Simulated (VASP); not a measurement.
Write the native input for VASP 6.6.1 that does the following.

| Item | Value |
| --- | --- |
| Task | single point |
| Functional | PBE |
| Potentials or basis | VASP PAW PBE potentials, release 64 (Sr_sv, O) |
| Cutoff | 520 eV |
| k mesh | 19 × 19 × 19 |
| Occupations | fermi-dirac, width 0.0612256 eV |
| Spin | no spin polarisation |
| Dipole correction | no |
| Further INCAR settings | ALGO = Normal; EDIFF = 1e-06; NBANDS = 63 |

The structure of Sr2O5 (cubic X2O5 type) lies in POSCAR:

```
Sr2O5
1.0
    5.9182782085      0.0000000000      0.0000000000
    0.0000000000      5.9182782085      0.0000000000
    0.0000000000      0.0000000000      5.9182782085
Sr O
4 10
Direct
    0.0000000000      0.0000000000      0.0000000000
    0.5000000000      0.5000000000      0.0000000000
    0.5000000000      0.0000000000      0.5000000000
    0.0000000000      0.5000000000      0.5000000000
    0.5000000000      0.0000000000      0.0000000000
    0.0000000000      0.5000000000      0.0000000000
    0.0000000000      0.0000000000      0.5000000000
    0.5000000000      0.5000000000      0.5000000000
    0.7500000000      0.7500000000      0.2500000000
    0.7500000000      0.2500000000      0.7500000000
    0.2500000000      0.7500000000      0.7500000000
    0.7500000000      0.2500000000      0.2500000000
    0.2500000000      0.7500000000      0.2500000000
    0.2500000000      0.2500000000      0.7500000000
```

One way to write it, as run:

INCAR

```
SYSTEM = Sr2O5
PREC = Accurate
ENCUT = 520
EDIFF = 1E-6
ISMEAR = -1
SIGMA = 0.06122561905347299
LREAL = .FALSE.
LASPH = .TRUE.
NELM = 100
ALGO = Normal
ISIF = 2
LWAVE = .FALSE.
LCHARG = .TRUE.
GGA = PE
LVHAR = .TRUE.
NBANDS = 63
KPAR = 4
```

KPOINTS

```
regular mesh
0
G
  19 19 19
  0 0 0
```

Potentials or basis: VASP PAW PBE potentials, release 64 (Sr_sv, O).

The run is started by

```console
$ cat potpaw_PBE.64/Sr_sv/POTCAR potpaw_PBE.64/O/POTCAR > POTCAR
$ mpirun -np 4 vasp_std > vasp.out
```

It gave:

The pressure is -3.7 GPa and the band gap on the k mesh is zero (bands 50 and 51 overlap by 0.18 eV).

Caveat: the cell stands under tension; semilocal functionals underestimate gaps, and a narrow one can read as zero.

Run time: 13 min on 4 MPI ranks on Intel(R) Xeon(R) 6975P-C (Granite Rapids) (shared host), peak memory 1.8 GiB a rank.
